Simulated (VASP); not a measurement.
# AlGa3N2 (Pmmm) in VASP: single point with PBE

Aim: the single point of AlGa3N2 with PBE.

Program: VASP 6.6.1. These are calculated values, not measurements. Logs are shortened: lines on timing, memory, paths and dates and some standing lists are left out, and cuts for length are marked.

**1. The cell of the first run**

Symmetry: Pmmm, No. 47, orthorhombic system. The conventional cell has a = 3.465 Å, b = 4.274 Å, c = 8.085 Å, α = 90.00°, β = 90.00°, γ = 90.00°. Within 2.3 Å of Al (site symmetry mmm) lie 2 N at 1.73 Å. Within 2.9 Å of Ga (site symmetry mm2) lie 2 N at 2.16 Å and 1 Ga at 2.59 Å and 1 Al at 2.75 Å. Ga (site symmetry mmm) has 2 N at 2.14 Å and 4 Al at 2.75 Å within 2.8 Å. N (site symmetry mmm) has 2 Al at 1.73 Å and 2 Ga at 2.14 Å within 2.3 Å. Within 2.9 Å of N (site symmetry mmm) lie 4 Ga at 2.16 Å.

The cell was generated, and may not be a known phase.

**2. Single point, PBE**

INCAR

```
SYSTEM = AlGa3N2
ALGO = Normal
EDIFF = 1E-6
ENCUT = 600
GGA = PE
GGA_COMPAT = .False.
ISIF = 2
ISMEAR = 0
LASPH = .True.
LCHARG = .False.
LREAL = .False.
LWAVE = .False.
NBANDS = 35
NELM = 120
PREC = Accurate
SIGMA = 0.15
```

KPOINTS

```
k-points
0
Gamma
  4 3 2
  0 0 0
```

POSCAR

```
AlGa3N2
1.0
    3.4645401718      0.0000000000      0.0000000000
    0.0000000000      4.2741256090      0.0000000000
    0.0000000000      0.0000000000      8.0851042309
Al Ga N
1 3 2
Direct
    0.5000000000      0.0000000000      0.5000000000
    0.5000000000      0.0000000000      0.1601538825
    0.5000000000      0.0000000000      0.8398461175
    0.0000000000      0.5000000000      0.5000000000
    0.0000000000      0.0000000000      0.5000000000
    0.0000000000      0.0000000000      0.0000000000
```

Potentials or basis: VASP PAW PBE potentials, release 64 (Al, Ga_d, N).

The run is started by

```
cat potpaw_PBE.64/Al/POTCAR potpaw_PBE.64/Ga_d/POTCAR potpaw_PBE.64/N/POTCAR > POTCAR
mpirun -np 1 vasp_std > vasp.out
```

OUTCAR:

```text
SYSTEM = AlGa3N2
   EDIFF = 1E-6
   ENCUT = 600
   GGA = PE
   ISIF = 2
   ISMEAR = 0
   LASPH = .True.
   LREAL = .False.
   NELM = 120
   PREC = Accurate

 ion  position               nearest neighbor table
   1  0.500  0.000  0.500-   5 1.73   5 1.73   2 2.75   3 2.75   4 2.75   4 2.75   4 2.75   4 2.75

   2  0.500  0.000  0.160-   6 2.16   6 2.16   3 2.59   1 2.75
   3  0.500  0.000  0.840-   6 2.16   6 2.16   2 2.59   1 2.75
   4  0.000  0.500  0.500-   5 2.14   5 2.14   1 2.75   1 2.75   1 2.75   1 2.75
   5  0.000  0.000  0.500-   1 1.73   1 1.73   4 2.14   4 2.14
   6  0.000  0.000  0.000-   2 2.16   3 2.16   2 2.16   3 2.16

  LATTYP: Found a simple orthorhombic cell.
 ALAT       =     3.4645401718
 B/A-ratio  =     1.2336776014
 C/A-ratio  =     2.3336731081

  Lattice vectors:

 A1 = (   3.4645401718,   0.0000000000,   0.0000000000)
 A2 = (   0.0000000000,   4.2741256090,   0.0000000000)
 A3 = (   0.0000000000,   0.0000000000,   8.0851042309)

Analysis of symmetry for initial positions (statically):
=====================================================================
 Subroutine PRICEL returns:
 Original cell was already a primitive cell.

 Routine SETGRP: Setting up the symmetry group for a
 simple orthorhombic supercell.

 Subroutine GETGRP returns: Found  8 space group operations
 (whereof  8 operations were pure point group operations)
 out of a pool of  8 trial point group operations.

The static configuration has the point symmetry D_2h.

Analysis of symmetry for dynamics (positions and initial velocities):
=====================================================================
 Subroutine PRICEL returns:
 Original cell was already a primitive cell.

 Routine SETGRP: Setting up the symmetry group for a
 simple orthorhombic supercell.

 Subroutine GETGRP returns: Found  8 space group operations
 (whereof  8 operations were pure point group operations)
 out of a pool of  8 trial point group operations.

The dynamic configuration has the point symmetry D_2h.

 Subroutine INISYM returns: Found  8 space group operations
 (whereof  8 operations are pure point group operations),
 and found     1 'primitive' translations

----------------------------------------------------------------------------------------

                                     Primitive cell

  volume of cell :     119.7233

  direct lattice vectors                    reciprocal lattice vectors
     3.464540172  0.000000000  0.000000000     0.288638593  0.000000000  0.000000000
     0.000000000  4.274125609  0.000000000     0.000000000  0.233965983  0.000000000
     0.000000000  0.000000000  8.085104231     0.000000000  0.000000000  0.123684243

  length of vectors
     3.464540172  4.274125609  8.085104231     0.288638593  0.233965983  0.123684243

  position of ions in fractional coordinates (direct lattice)
     0.500000000  0.000000000  0.500000000
     0.500000000  0.000000000  0.160153882
     0.500000000  0.000000000  0.839846118
     0.000000000  0.500000000  0.500000000
     0.000000000  0.000000000  0.500000000
     0.000000000  0.000000000  0.000000000

  ion indices of the primitive-cell ions
   primitive index   ion index
                 1           1
                 2           2
                 3           3
                 4           4
                 5           5
                 6           6

----------------------------------------------------------------------------------------

 KPOINTS: k-points

Automatic generation of k-mesh.
 Grid dimensions read from file:
 generate k-points for:    4    3    2

 Generating k-lattice:

  Cartesian coordinates                     Fractional coordinates (reciprocal lattice)
     0.072159648  0.000000000  0.000000000     0.250000000  0.000000000  0.000000000
     0.000000000  0.077988661  0.000000000     0.000000000  0.333333333  0.000000000
     0.000000000  0.000000000  0.061842122     0.000000000  0.000000000  0.500000000

  Length of vectors
     0.072159648  0.077988661  0.061842122

  Shift w.r.t. Gamma in fractional coordinates (k-lattice)
     0.000000000  0.000000000  0.000000000

 Subroutine IBZKPT returns following result:
 ===========================================

 Found     12 irreducible k-points:

 Following reciprocal coordinates:
            Coordinates               Weight
  0.000000  0.000000  0.000000      1.000000
  0.250000  0.000000  0.000000      2.000000
  0.500000  0.000000  0.000000      1.000000
  0.000000  0.333333  0.000000      2.000000
  0.250000  0.333333  0.000000      4.000000
  0.500000  0.333333  0.000000      2.000000
  0.000000  0.000000  0.500000      1.000000
  0.250000  0.000000  0.500000      2.000000
  0.500000  0.000000  0.500000      1.000000
  0.000000  0.333333  0.500000      2.000000
  0.250000  0.333333  0.500000      4.000000
  0.500000  0.333333  0.500000      2.000000
   k-points           NKPTS =     12   k-points in BZ     NKDIM =     12   number of bands    NBANDS=     35
   number of dos      NEDOS =    301   number of ions     NIONS =      6
   total plane-waves  NPLWV =  70560
   dimension x,y,z NGX =    28 NGY =   36 NGZ =   70
   dimension x,y,z NGXF=    56 NGYF=   72 NGZF=  140
   ions per type =               1   3   2
   NGX,Y,Z   is equivalent  to a cutoff of  13.44, 14.00, 14.39 a.u.
   NGXF,Y,Z  is equivalent  to a cutoff of  26.87, 28.01, 28.79 a.u.
 SYSTEM =  AlGa3N2
   PREC   = accura    normal or accurate (medium, high low for compatibility)
   ISTART =      0    job   : 0-new  1-cont  2-samecut
   ICHARG =      2    charge: 1-file 2-atom 10-const
   ISPIN  =      1    spin polarized calculation?
   LNONCOLLINEAR =      F non collinear calculations
   LSORBIT =      F    spin-orbit coupling
   LASPH  =      T    aspherical Exc in radial PAW
   ENCUT  =  600.0 eV  44.10 Ry    6.64 a.u.   6.92  8.54 16.15*2*pi/ulx,y,z
   NELM   =    120;   NELMIN=  2; NELMDL= -5     # of ELM steps
   EDIFF  = 0.1E-05   stopping-criterion for ELM
   LREAL  =      F    real-space projection
[... 7 lines left out ...]
   TEBEG  =    0.0;   TEEND  =   0.0 temperature during run
   PSTRESS=    0.0 pullay stress
   NELECT =      52.0000    total number of electrons
   NUPDOWN=      -1.0000    fix difference up-down
   EMIN   =  10.00;   EMAX   =-10.00  energy-range for DOS
   EFERMI =   0.00;   METHOD = LEGACY
   ISMEAR =     0;   SIGMA  =   0.15  broadening in eV -4-tet -1-fermi 0-gaus
   EFERMI_NEDOS =   21; number of points for ismear=-14 and -15
   IALGO  =     38    algorithm
   IMIX   =      4    mixing-type and parameters
     AMIX     =   0.40;   BMIX     =  1.00
     AMIX_MAG =   1.60;   BMIX_MAG =  1.00
  volume/ion in A,a.u.               =      19.95       134.66
  Fermi-wavevector in a.u.,A,eV,Ry     =   1.239795  2.342872 20.913391  1.537091
  Thomas-Fermi vector in A             =   2.374263
   LORBIT       =      0    0 simple, 1 ext, 2 COOP (PROOUT), +10 PAW based schemes
   GGA     = PE    functional components
   LHFCALC =     F    Hartree Fock is set to
   AEXX    =    0.0000 exact exchange contribution
   IVDW    =     0    specifies the selected vdW correction
   LEPSILON=     F    determine dielectric tensor
   LRPA    =     F    only Hartree local field effects (RPA)
 non-spin polarized calculation
 Gauss-broadening in eV      SIGMA  =   0.15
  energy-cutoff  :      600.00
  volume of cell :      119.72
 maximum number of plane-waves:      4036
 NGX is ok and might be reduce to    28

 number of electron      52.0000001 magnetization

 Free energy of the ion-electron system (eV)
  ---------------------------------------------------
  ext. energy  EPLUGINS =         0.00000000
  ---------------------------------------------------
  free energy    TOTEN  =       -26.25816141 eV

  energy without entropy =      -26.23777387  energy(sigma->0) =      -26.24796764

 E-fermi :   3.1785     XC(G=0):  -9.0742

 val. band max:        2.9235239038   @ k =   0.0000   0.0000   0.5000
 cond. band min:       3.1826575581   @ k =   0.0000   0.3333   0.5000
 fundamental gap:      0.2591336543
 Fermi energy:         3.1785013929

 k-point     1 :       0.0000    0.0000    0.0000
  band No.  band energies     occupation
      1     -13.7682      2.00000
      2     -12.5237      2.00000
      3     -12.4940      2.00000
      4     -12.4799      2.00000
      5     -12.4322      2.00000
      6     -11.8803      2.00000
[... 27 lines left out ...]
     34       9.1409      0.00000
     35       9.2640      0.00000

 k-point     2 :       0.2500    0.0000    0.0000
  band No.  band energies     occupation
      1     -13.6113      2.00000
      2     -12.4962      2.00000
      3     -12.4931      2.00000
      4     -12.4921      2.00000
      5     -12.4505      2.00000
      6     -11.8820      2.00000
[... 27 lines left out ...]
     34       8.5370      0.00000
     35       9.4755      0.00000

 k-point     3 :       0.5000    0.0000    0.0000
  band No.  band energies     occupation
      1     -13.4590      2.00000
      2     -12.5061      2.00000
      3     -12.4903      2.00000
      4     -12.4705      2.00000
      5     -12.4685      2.00000
      6     -11.9231      2.00000
[... 27 lines left out ...]
     34       8.1749      0.00000
     35      10.3438      0.00000
[... 267 lines left out ...]
 k-point    11 :       0.2500    0.3333    0.5000
  band No.  band energies     occupation
      1     -13.1092      2.00000
      2     -12.5028      2.00000
      3     -12.4981      2.00000
      4     -12.4926      2.00000
      5     -12.4705      2.00000
      6     -12.0617      2.00000
[... 27 lines left out ...]
     34       8.9781      0.00000
     35      10.3277      0.00000

 k-point    12 :       0.5000    0.3333    0.5000
  band No.  band energies     occupation
      1     -12.9705      2.00000
      2     -12.5054      2.00000
      3     -12.5004      2.00000
      4     -12.4963      2.00000
      5     -12.4678      2.00000
      6     -11.9156      2.00000
[... 27 lines left out ...]
     34       8.3836      0.00000
     35       9.1361      0.00000

------------------------ aborting loop because EDIFF is reached ----------------------------------------

  FORCE on cell =-STRESS in cart. coord.  units (eV):
  Direction    XX          YY          ZZ          XY          YZ          ZX
  --------------------------------------------------------------------------------------
  -------------------------------------------------------------------------------------
  Total       -0.0926387      0.1679891      0.1753704     -0.0000000      0.0000000      0.0000000
  in kB       -1.2397223      2.2480870      2.3468667     -0.0000000      0.0000000      0.0000000
  external PRESSURE =       1.1184105 kB  Pullay stress =       0.0000000 kB

 VOLUME and BASIS-vectors are now :
 -----------------------------------------------------------------------------
  energy-cutoff  :      600.00
  volume of cell :      119.72
      direct lattice vectors                 reciprocal lattice vectors
     3.464540172  0.000000000  0.000000000     0.288638593  0.000000000  0.000000000
     0.000000000  4.274125609  0.000000000     0.000000000  0.233965983  0.000000000
     0.000000000  0.000000000  8.085104231     0.000000000  0.000000000  0.123684243

 POSITION                                       TOTAL-FORCE (eV/Angst)
 -----------------------------------------------------------------------------------
      1.73227      0.00000      4.04255         0.000000      0.000000      0.000000
      1.73227      0.00000      1.29486         0.000000     -0.000000      0.047808
      1.73227      0.00000      6.79024         0.000000      0.000000     -0.047808
      0.00000      2.13706      4.04255         0.000000      0.000000      0.000000
      0.00000      0.00000      4.04255         0.000000      0.000000      0.000000
      0.00000      0.00000      0.00000         0.000000      0.000000      0.000000
 -----------------------------------------------------------------------------------
    total drift:                                0.000000      0.000000      0.000000

  FREE ENERGIE OF THE ION-ELECTRON SYSTEM (eV)
  ---------------------------------------------------
  free  energy   TOTEN  =       -26.2581614093 eV

  energy  without entropy=      -26.2377738665  energy(sigma->0) =      -26.24796764
```

Wall time 63 s (1 thread of Intel Xeon (Emerald Rapids), shared host); peak memory 0.27 GiB.

Results:

- Free energy: -26.2582 eV
- Pressure: 0.1 GPa
- Largest force: 0.048 eV/Å
- Band gap on the k mesh: zero (bands 26 and 27 overlap by 1.18 eV)

Forces in eV/Å, atoms in the order of the input:
```
Al   0.000  0.000  0.000
Ga   0.000  0.000  0.048
Ga   0.000  0.000 -0.048
Ga   0.000  0.000  0.000
N    0.000  0.000  0.000
N    0.000  0.000  0.000
```

Stress tensor (GPa, compression positive):
```
-0.12  0.00  0.00
 0.00  0.22  0.00
 0.00  0.00  0.23
```

Levels at points of the mesh, in eV from the Fermi level:
```csv
k point,band 23,band 24,band 25,band 26,band 27,band 28,band 29,band 30
"(0.00, 0.00, 0.00)",-3.39,-2.55,-1.80,0.56,0.62,2.87,3.20,3.52
"(0.50, 0.00, 0.00)",-3.16,-2.68,-1.43,-0.77,0.34,1.66,2.75,2.84
"(0.00, 0.00, 0.50)",-2.56,-2.16,-1.82,-0.26,1.45,2.96,2.99,3.36
"(0.50, 0.00, 0.50)",-2.90,-2.87,-2.04,-0.77,-0.62,1.83,2.38,3.06
```

Caveat: the k points lie up to 0.49 Å⁻¹ apart, too coarse for converged energies and pressures of a metal.

The gap in the log of VASP goes by the Fermi energy; the results here count the filled bands.